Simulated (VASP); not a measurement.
Here is a VASP 6.6.1 calculation.

File INCAR:

```
SYSTEM = C31N
PREC = Accurate
ENCUT = 520
EDIFF = 1E-6
ISMEAR = -1
SIGMA = 0.05
LREAL = Auto
LASPH = .TRUE.
NELM = 120
ALGO = Normal
ISIF = 2
LWAVE = .FALSE.
LCHARG = .TRUE.
GGA = PS
LELF = .TRUE.
LVHAR = .TRUE.
NELECT = 257.0
ISYM = 0
NBANDS = 167
GGA_COMPAT = .FALSE.
```

File KPOINTS:

```
Automatic mesh
0
Gamma
  1 1 1
  0.25 0.25 0.25
```

File POSCAR:

```
C31N
1.0
    7.1076060000      0.0000000000      0.0000000000
    0.0000000000      7.1076060000      0.0000000000
    0.0000000000      0.0000000000      7.1076060000
C N
62 2
Direct
    0.0001210000      0.0001160000      0.0004780000
    0.0003430000      0.0003530000      0.5002930000
    0.0003520000      0.4999240000      0.0007190000
    0.9994050000      0.4997230000      0.5000960000
    0.4999220000      0.0003440000      0.0007090000
    0.4997250000      0.9994070000      0.5000890000
    0.4997230000      0.4997230000      0.9997730000
    0.1246880000      0.1246880000      0.1250500000
    0.1244390000      0.1244430000      0.6252450000
    0.1244430000      0.6248700000      0.1248150000
    0.1254030000      0.6250870000      0.6254480000
    0.6248730000      0.1244360000      0.1248120000
    0.6250880000      0.1253970000      0.6254420000
    0.6250960000      0.6250800000      0.1257580000
    0.2492610000      0.2492540000      0.9986600000
    0.2464330000      0.2464300000      0.4981580000
    0.2509210000      0.7496230000      0.9995470000
    0.2513460000      0.7471730000      0.5008550000
    0.7496220000      0.2509170000      0.9995450000
    0.7471700000      0.2513390000      0.5008580000
    0.7509180000      0.7509080000      0.0023400000
    0.7525550000      0.7525380000      0.5058710000
    0.3739010000      0.3738980000      0.1231900000
    0.3722570000      0.3722490000      0.6196750000
    0.3751710000      0.8738720000      0.1259860000
    0.3776400000      0.8734670000      0.6246780000
    0.8738720000      0.3751650000      0.1259950000
    0.8734710000      0.3776380000      0.6246800000
    0.8755540000      0.8755480000      0.1268620000
    0.8783590000      0.8783540000      0.6273870000
    0.2492520000      0.9983040000      0.2496170000
    0.2509200000      0.9991740000      0.7499900000
    0.2464370000      0.4977780000      0.2468090000
    0.2513430000      0.5004930000      0.7475350000
    0.7496280000      0.9991720000      0.2512890000
    0.7509070000      0.0019800000      0.7512720000
    0.7471670000      0.5004880000      0.2517100000
    0.7525520000      0.5055040000      0.7529110000
    0.3738950000      0.1228220000      0.3742640000
    0.3751720000      0.1256200000      0.8742400000
    0.3722600000      0.6192960000      0.3726230000
    0.3776430000      0.6243130000      0.8738280000
    0.8738770000      0.1256190000      0.3755350000
    0.8755430000      0.1265060000      0.8759160000
    0.8734680000      0.6243160000      0.3780040000
    0.8783670000      0.6270160000      0.8787240000
    0.9983010000      0.2492450000      0.2496140000
    0.9991790000      0.2509260000      0.7499970000
    0.9991840000      0.7496290000      0.2512960000
    0.0019850000      0.7509040000      0.7512690000
    0.4977890000      0.2464280000      0.2468030000
    0.5004910000      0.2513370000      0.7475330000
    0.5004950000      0.7471650000      0.2517030000
    0.5055130000      0.7525390000      0.7529060000
    0.1228230000      0.3738990000      0.3742670000
    0.1256240000      0.3751750000      0.8742420000
    0.1256230000      0.8738780000      0.3755340000
    0.1265020000      0.8755490000      0.8759150000
    0.6192960000      0.3722480000      0.3726250000
    0.6243160000      0.3776270000      0.8738350000
    0.6243160000      0.8734600000      0.3779950000
    0.6270240000      0.8783590000      0.8787210000
    0.4797130000      0.4796930000      0.4800790000
    0.6450730000      0.6450430000      0.6454160000
```

Potentials or basis: VASP PAW PBE potentials, release 64 (C, N).

The run is started by

```bash
$ cat potpaw_PBE.64/C/POTCAR potpaw_PBE.64/N/POTCAR > POTCAR
$ mpirun -np 1 vasp_std > vasp.out
```

Question: Estimate the largest force.

Answer: 0.294 eV/Å.

Forces in eV/Å, atoms in the order of the input:
```
C    0.046  0.048  0.043
C    0.072  0.068  0.090
C    0.072  0.095  0.070
C    0.072  0.070  0.061
C    0.097  0.073  0.071
C    0.069  0.069  0.063
C    0.070  0.068  0.064
C   -0.049 -0.050 -0.055
C   -0.079 -0.080 -0.100
C   -0.078 -0.100 -0.079
C   -0.060 -0.063 -0.065
C   -0.100 -0.079 -0.080
C   -0.063 -0.060 -0.063
C   -0.067 -0.064 -0.061
C    0.053  0.054  0.050
C    0.068  0.070  0.065
C    0.058  0.064  0.059
C    0.073  0.045  0.057
C    0.064  0.058  0.061
C    0.047  0.075  0.056
C    0.060  0.061  0.053
C    0.094  0.097 -0.023
C   -0.058 -0.059 -0.052
C   -0.098 -0.097  0.022
C   -0.068 -0.051 -0.058
C   -0.046 -0.070 -0.054
C   -0.050 -0.068 -0.060
C   -0.070 -0.048 -0.053
C   -0.056 -0.055 -0.045
C   -0.074 -0.073 -0.073
C    0.052  0.046  0.054
C    0.061  0.060  0.067
C    0.071  0.070  0.068
C    0.075  0.055  0.048
C    0.063  0.058  0.056
C    0.060  0.051  0.061
C    0.048  0.057  0.072
C    0.100 -0.022  0.098
C   -0.057 -0.053 -0.056
C   -0.070 -0.060 -0.054
C   -0.096  0.024 -0.097
C   -0.050 -0.055 -0.065
C   -0.054 -0.059 -0.067
C   -0.054 -0.051 -0.056
C   -0.068 -0.057 -0.045
C   -0.076 -0.074 -0.071
C    0.047  0.053  0.055
C    0.059  0.060  0.065
C    0.057  0.062  0.055
C    0.051  0.061  0.063
C    0.068  0.072  0.068
C    0.057  0.074  0.049
C    0.057  0.046  0.072
C   -0.020  0.101  0.097
C   -0.053 -0.059 -0.056
C   -0.059 -0.070 -0.053
C   -0.059 -0.053 -0.066
C   -0.049 -0.057 -0.056
C    0.026 -0.096 -0.098
C   -0.056 -0.047 -0.067
C   -0.057 -0.068 -0.042
C   -0.075 -0.077 -0.072
N    0.167  0.172  0.170
N   -0.169 -0.163 -0.164
```

Caveat: the k points lie up to 0.44 Å⁻¹ apart, too coarse for converged energies and pressures of a metal; the cell carries a net charge on a neutralising background, which shifts energy and pressure; the PAW data sets were made with another functional, which shifts forces and pressure a little; an odd number of electrons without spin polarisation forces a metal; a magnetic or distorted state may lie lower.

The PBEsol single point behind this (64 atoms in its input) needed 7.8 min of wall time on one MPI rank of Intel Xeon (Emerald Rapids). The host was shared with other jobs, which can slow a run.
